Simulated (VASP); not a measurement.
# K7NaMgCl10 in VASP: single point with PBE

Aim: the single point of K7NaMgCl10 with PBE.

Program: VASP 6.6.1. These are calculated values, not measurements. Logs are shortened: lines on timing, memory, paths and dates and some standing lists are left out, and cuts for length are marked.

**1. The cell of the first run**

The cell holds a disordered packing, 19 atoms: a = 8.286 Å, b = 9.485 Å, c = 8.558 Å, α = 88.42°, β = 77.45°, γ = 94.28°.

**2. Single point, PBE**

File INCAR:

```
PREC = Accurate
ENCUT = 520
EDIFF = 1E-6
ISMEAR = 0
SIGMA = 0.02
LREAL = Auto
LASPH = True
NELM = 60
ALGO = Normal
ISIF = 2
LWAVE = False
LCHARG = False
GGA = PE
NBANDS = 86
```

File KPOINTS:

```
Automatic mesh
0
Gamma
  3 2 3
```

File POSCAR:

```
K7NaMgCl10
1.0
    8.2251180000     -0.3188320000      0.9497570000
   -0.3655150000      9.4764500000      0.1694660000
    0.8945480000      0.1181160000      8.5103330000
Mg Cl K Na
1 10 7 1
Direct
    0.3770143371      0.8271207958      0.1610215017
    0.3655167327      0.9485837045      0.9183372501
    0.9620609759      0.0550675083      0.7306612028
    0.6507434320      0.7642205401      0.1121344790
    0.4379655724      0.3553769494      0.1500845068
    0.9129744947      0.1456314449      0.2878120252
    0.3459925892      0.9801865262      0.3750158497
    0.7536408467      0.7271155433      0.5643227992
    0.9201710461      0.4443803742      0.9254732030
    0.4712847876      0.3231267965      0.6398000417
    0.1309698784      0.6805374193      0.2206713141
    0.1839101852      0.2366462225      0.9541279748
    0.5979874015      0.5381382837      0.8493737363
    0.6168851149      0.0287203424      0.5826450568
    0.6981855680      0.1444861793      0.0280943388
    0.7252600429      0.4896809858      0.3135553702
    0.1834434564      0.2801222699      0.4666578734
    0.0155932777      0.7668854612      0.8893080399
    0.0077539439      0.9054379813      0.4281596052
```

Potentials or basis: VASP PAW PBE potentials, release 64 (Mg, Cl, K_sv, Na_pv).

The run is started by

```sh
$ cat potpaw_PBE.64/Mg/POTCAR potpaw_PBE.64/Cl/POTCAR potpaw_PBE.64/K_sv/POTCAR potpaw_PBE.64/Na_pv/POTCAR > POTCAR
$ mpirun -np 1 vasp_std > vasp.out
```

OUTCAR:

```text
PREC = Accurate
   ENCUT = 520
   EDIFF = 1E-6
   ISMEAR = 0
   LREAL = Auto
   LASPH = True
   NELM = 60
   ISIF = 2
   GGA = PE

 ion  position               nearest neighbor table
   1  0.377  0.827  0.161-  11 2.33   4 2.34   7 2.35   2 2.37
   2  0.366  0.949  0.918-   1 2.37  14 3.20  12 3.21
   3  0.962  0.055  0.731-  18 3.12  15 3.16  17 3.22
   4  0.651  0.764  0.112-   1 2.34  18 3.20  13 3.22
   5  0.438  0.355  0.150-  13 3.05  17 3.08  15 3.09  12 3.13  16 3.22
   6  0.913  0.146  0.288-  15 3.13  17 3.19  14 3.22
   7  0.346  0.980  0.375-   1 2.35  14 3.17
   8  0.754  0.727  0.564-  19 2.64  13 2.98  14 3.15  16 3.18
   9  0.920  0.444  0.925-  13 3.07  18 3.09  12 3.09
  10  0.471  0.323  0.640-  13 3.03  17 3.08  14 3.13  12 3.22
  11  0.131  0.681  0.221-   1 2.33
  12  0.184  0.237  0.954-   9 3.09   5 3.13   2 3.21  10 3.22
  13  0.598  0.538  0.849-   8 2.98  10 3.03   5 3.05   9 3.07   4 3.22
  14  0.617  0.029  0.583-  10 3.13   8 3.15   7 3.17   2 3.20   6 3.22
  15  0.698  0.144  0.028-   5 3.09   6 3.13   3 3.16
  16  0.725  0.490  0.314-   8 3.18   5 3.22
  17  0.183  0.280  0.467-  10 3.08   5 3.08   6 3.19   3 3.22
  18  0.016  0.767  0.889-   9 3.09   3 3.12   4 3.20
  19  0.008  0.905  0.428-   8 2.64

  LATTYP: Found a triclinic cell.
 ALAT       =    10.5399473211
 B/A-ratio  =     0.8119616841
 C/A-ratio  =     0.8999106191
 COS(alpha) =     0.0275283745
 COS(beta)  =     0.0810371839
 COS(gamma) =     0.6412006692

  Lattice vectors:

 A1 = (  -7.3305700000,   0.4369480000,   7.5605760000)
 A2 = (   0.8945480000,   0.1181160000,   8.5103330000)
 A3 = (  -0.3655150000,   9.4764500000,   0.1694660000)

Analysis of symmetry for initial positions (statically):
=====================================================================
 Subroutine PRICEL returns:
 Original cell was already a primitive cell.

 Routine SETGRP: Setting up the symmetry group for a
 triclinic supercell.

 Subroutine GETGRP returns: Found  1 space group operations
 (whereof  1 operations were pure point group operations)
 out of a pool of  2 trial point group operations.

The static configuration has the point symmetry C_1 .

Analysis of symmetry for dynamics (positions and initial velocities):
=====================================================================
 Subroutine PRICEL returns:
 Original cell was already a primitive cell.

 Routine SETGRP: Setting up the symmetry group for a
 triclinic supercell.

 Subroutine GETGRP returns: Found  1 space group operations
 (whereof  1 operations were pure point group operations)
 out of a pool of  2 trial point group operations.

The dynamic configuration has the point symmetry C_1 .

 Subroutine INISYM returns: Found  1 space group operations
 (whereof  1 operations are pure point group operations),
 and found     1 'primitive' translations

----------------------------------------------------------------------------------------

                                     Primitive cell

  volume of cell :     654.0402

  direct lattice vectors                    reciprocal lattice vectors
     8.225118000 -0.318832000  0.949757000     0.123276403  0.004987843 -0.013027199
    -0.365515000  9.476450000  0.169466000     0.004320144  0.105725742 -0.001921485
     0.894548000  0.118116000  8.510333000    -0.013843729 -0.002661959  0.118996319

  length of vectors
     8.285907211  9.485010519  8.558033377     0.124063121  0.105831414  0.119828456

  position of ions in fractional coordinates (direct lattice)
     0.377014337  0.827120796  0.161021502
     0.365516733  0.948583705  0.918337250
     0.962060976  0.055067508  0.730661203
     0.650743432  0.764220540  0.112134479
     0.437965572  0.355376949  0.150084507
     0.912974495  0.145631445  0.287812025
[... 11 lines left out ...]
     0.015593278  0.766885461  0.889308040
     0.007753944  0.905437981  0.428159605

  ion indices of the primitive-cell ions
   primitive index   ion index
                 1           1
                 2           2
                 3           3
                 4           4
                 5           5
                 6           6
[... 11 lines left out ...]
                18          18
                19          19

----------------------------------------------------------------------------------------

 KPOINTS: Automatic mesh

Automatic generation of k-mesh.
 Grid dimensions read from file:
 generate k-points for:    3    2    3

 Generating k-lattice:

  Cartesian coordinates                     Fractional coordinates (reciprocal lattice)
     0.041092134  0.001662614 -0.004342400     0.333333333 -0.000000000  0.000000000
     0.002160072  0.052862871 -0.000960743     0.000000000  0.500000000  0.000000000
    -0.004614576 -0.000887320  0.039665440    -0.000000000  0.000000000  0.333333333

  Length of vectors
     0.041354374  0.052915707  0.039942819

  Shift w.r.t. Gamma in fractional coordinates (k-lattice)
     0.000000000  0.000000000  0.000000000

 Subroutine IBZKPT returns following result:
 ===========================================

 Found     10 irreducible k-points:

 Following reciprocal coordinates:
            Coordinates               Weight
  0.000000  0.000000  0.000000      1.000000
  0.333333  0.000000 -0.000000      2.000000
  0.000000  0.500000  0.000000      1.000000
  0.333333  0.500000 -0.000000      2.000000
 -0.000000 -0.000000  0.333333      2.000000
  0.333333  0.000000  0.333333      2.000000
 -0.333333 -0.000000  0.333333      2.000000
  0.000000  0.500000  0.333333      2.000000
  0.333333  0.500000  0.333333      2.000000
 -0.333333  0.500000  0.333333      2.000000
   k-points           NKPTS =     10   k-points in BZ     NKDIM =     10   number of bands    NBANDS=     86
   number of dos      NEDOS =    301   number of ions     NIONS =     19
   total plane-waves  NPLWV = 294912
   dimension x,y,z NGX =    64 NGY =   72 NGZ =   64
   dimension x,y,z NGXF=   128 NGYF=  144 NGZF=  128
   ions per type =               1  10   7   1
   NGX,Y,Z   is equivalent  to a cutoff of  12.84, 12.62, 12.43 a.u.
   NGXF,Y,Z  is equivalent  to a cutoff of  25.68, 25.24, 24.86 a.u.
 SYSTEM =  unknown system
   PREC   = accura    normal or accurate (medium, high low for compatibility)
   ISTART =      0    job   : 0-new  1-cont  2-samecut
   ICHARG =      2    charge: 1-file 2-atom 10-const
   ISPIN  =      1    spin polarized calculation?
   LNONCOLLINEAR =      F non collinear calculations
   LSORBIT =      F    spin-orbit coupling
   LASPH  =      T    aspherical Exc in radial PAW
   ENCUT  =  520.0 eV  38.22 Ry    6.18 a.u.  15.41 17.64 15.91*2*pi/ulx,y,z
   NELM   =     60;   NELMIN=  2; NELMDL= -5     # of ELM steps
   EDIFF  = 0.1E-05   stopping-criterion for ELM
   LREAL  =      T    real-space projection
   EDIFFG = 0.1E-04   stopping-criterion for IOM
   NSW    =      0    number of steps for IOM
   IBRION =     -1    ionic relax: 0-MD 1-quasi-New 2-CG
   NFREE  =      0    steps in history (QN), initial steepest desc. (CG)
   ISIF   =      2    stress and relaxation
   ISYM   =      2    0-nonsym 1-usesym 2-fastsym
   POTIM  = 0.5000    time-step for ionic-motion
   TEBEG  =    0.0;   TEEND  =   0.0 temperature during run
   PSTRESS=    0.0 pullay stress
   NELECT =     142.0000    total number of electrons
   NUPDOWN=      -1.0000    fix difference up-down
   EMIN   =  10.00;   EMAX   =-10.00  energy-range for DOS
   EFERMI =   0.00;   METHOD = LEGACY
   ISMEAR =     0;   SIGMA  =   0.02  broadening in eV -4-tet -1-fermi 0-gaus
   EFERMI_NEDOS =   21; number of points for ismear=-14 and -15
   IALGO  =     38    algorithm
   IMIX   =      4    mixing-type and parameters
     AMIX     =   0.40;   BMIX     =  1.00
     AMIX_MAG =   1.60;   BMIX_MAG =  1.00
  volume/ion in A,a.u.               =      34.42       232.30
  Fermi-wavevector in a.u.,A,eV,Ry     =   0.983942  1.859381 13.172367  0.968142
  Thomas-Fermi vector in A             =   2.115138
   LORBIT       =      0    0 simple, 1 ext, 2 COOP (PROOUT), +10 PAW based schemes
   GGA     = PE    functional components
   LHFCALC =     F    Hartree Fock is set to
   AEXX    =    0.0000 exact exchange contribution
   IVDW    =     0    specifies the selected vdW correction
   LEPSILON=     F    determine dielectric tensor
   LRPA    =     F    only Hartree local field effects (RPA)
 non-spin polarized calculation
 Gauss-broadening in eV      SIGMA  =   0.02
  energy-cutoff  :      520.00
  volume of cell :      654.04
 maximum number of plane-waves:     17636
 NGX is ok and might be reduce to    64

 number of electron     141.9999993 magnetization

 Free energy of the ion-electron system (eV)
  ---------------------------------------------------
  ext. energy  EPLUGINS =         0.00000000
  ---------------------------------------------------
  free energy    TOTEN  =       -64.08531779 eV

  energy without entropy =      -64.08531779  energy(sigma->0) =      -64.08531779

 E-fermi :  -1.8153     XC(G=0):  -6.9067

 val. band max:       -1.9812393949   @ k =   0.0000   0.0000   0.0000
 cond. band min:       2.4711142512   @ k =   0.0000   0.0000   0.0000
 fundamental gap:      4.4523536462
 Fermi energy:        -1.8153465087

 k-point     1 :       0.0000    0.0000    0.0000
  band No.  band energies     occupation
      1     -30.0140      2.00000
      2     -29.8559      2.00000
      3     -29.7941      2.00000
      4     -29.7629      2.00000
      5     -29.6647      2.00000
      6     -29.5647      2.00000
[... 75 lines left out ...]
     82       5.5113      0.00000
     83       5.5988      0.00000

 k-point     2 :       0.3333    0.0000   -0.0000
  band No.  band energies     occupation
      1     -30.0140      2.00000
      2     -29.8559      2.00000
      3     -29.7941      2.00000
      4     -29.7629      2.00000
      5     -29.6647      2.00000
      6     -29.5648      2.00000
[... 75 lines left out ...]
     82       5.4521      0.00000
     83       5.6089      0.00000
[... 600 lines left out ...]
     82       5.4942      0.00000
     83       5.5897      0.00000

 k-point    10 :      -0.3333    0.5000    0.3333
  band No.  band energies     occupation
      1     -30.0140      2.00000
      2     -29.8559      2.00000
      3     -29.7941      2.00000
      4     -29.7629      2.00000
      5     -29.6647      2.00000
      6     -29.5648      2.00000
[... 75 lines left out ...]
     82       5.4800      0.00000
     83       5.6111      0.00000
 [bands above 83 left out]

------------------------ aborting loop because EDIFF is reached ----------------------------------------

  FORCE on cell =-STRESS in cart. coord.  units (eV):
  Direction    XX          YY          ZZ          XY          YZ          ZX
  --------------------------------------------------------------------------------------
  -------------------------------------------------------------------------------------
  Total       -0.0569633      0.0730546     -0.1174820      0.0477923     -0.0049635      0.1152304
  in kB       -0.1395408      0.1789590     -0.2877911      0.1170750     -0.0121588      0.2822755
  external PRESSURE =      -0.0827909 kB  Pullay stress =       0.0000000 kB

 VOLUME and BASIS-vectors are now :
 -----------------------------------------------------------------------------
  energy-cutoff  :      520.00
  volume of cell :      654.04
      direct lattice vectors                 reciprocal lattice vectors
     8.225118000 -0.318832000  0.949757000     0.123276403  0.004987843 -0.013027199
    -0.365515000  9.476450000  0.169466000     0.004320144  0.105725742 -0.001921485
     0.894548000  0.118116000  8.510333000    -0.013843729 -0.002661959  0.118996319

 POSITION                                       TOTAL-FORCE (eV/Angst)
 -----------------------------------------------------------------------------------
      2.94270      7.73698      1.86859        -0.020223      0.018817      0.006634
      3.48119      8.98114      8.32326         0.018004     -0.019464      0.018666
      8.54655      0.30141      7.14123        -0.009605      0.004921     -0.013165
      5.17342      7.04786      1.70186        -0.029064      0.017477     -0.004027
      3.60668      3.24580      1.75345         0.005501     -0.003073      0.010301
      7.71355      1.12298      3.34116        -0.009031      0.000224     -0.002594
[... 11 lines left out ...]
      0.64348      7.36742      7.71308         0.007460      0.003816      0.005856
      0.11584      8.62844      3.80459         0.011920     -0.002077     -0.005608
 -----------------------------------------------------------------------------------
    total drift:                                0.001486      0.000837      0.004894

  FREE ENERGIE OF THE ION-ELECTRON SYSTEM (eV)
  ---------------------------------------------------
  free  energy   TOTEN  =       -64.0853177896 eV

  energy  without entropy=      -64.0853177896  energy(sigma->0) =      -64.08531779
```

Wall time 14 min (1 thread of Intel Xeon 8481C, shared host); peak memory 0.83 GiB.

Results:

* Free energy: -64.0853 eV
* Pressure: 0.0 GPa
* Largest force: 0.034 eV/Å
* Band gap on the k mesh: 4.45 eV

Forces on the atoms (eV/Å):
```
Mg  -0.020  0.019  0.007
Cl   0.018 -0.019  0.019
Cl  -0.010  0.005 -0.013
Cl  -0.029  0.017 -0.004
Cl   0.006 -0.003  0.010
Cl  -0.009  0.000 -0.003
Cl   0.012 -0.007  0.000
Cl   0.006  0.012 -0.006
Cl   0.002 -0.014 -0.005
Cl   0.002 -0.014 -0.016
Cl   0.016 -0.004  0.004
K    0.006  0.006  0.009
K   -0.011  0.000  0.012
K   -0.001 -0.007 -0.011
K   -0.008  0.000  0.008
K   -0.003 -0.005  0.001
K    0.003  0.012 -0.012
K    0.007  0.004  0.006
Na   0.012 -0.002 -0.006
```
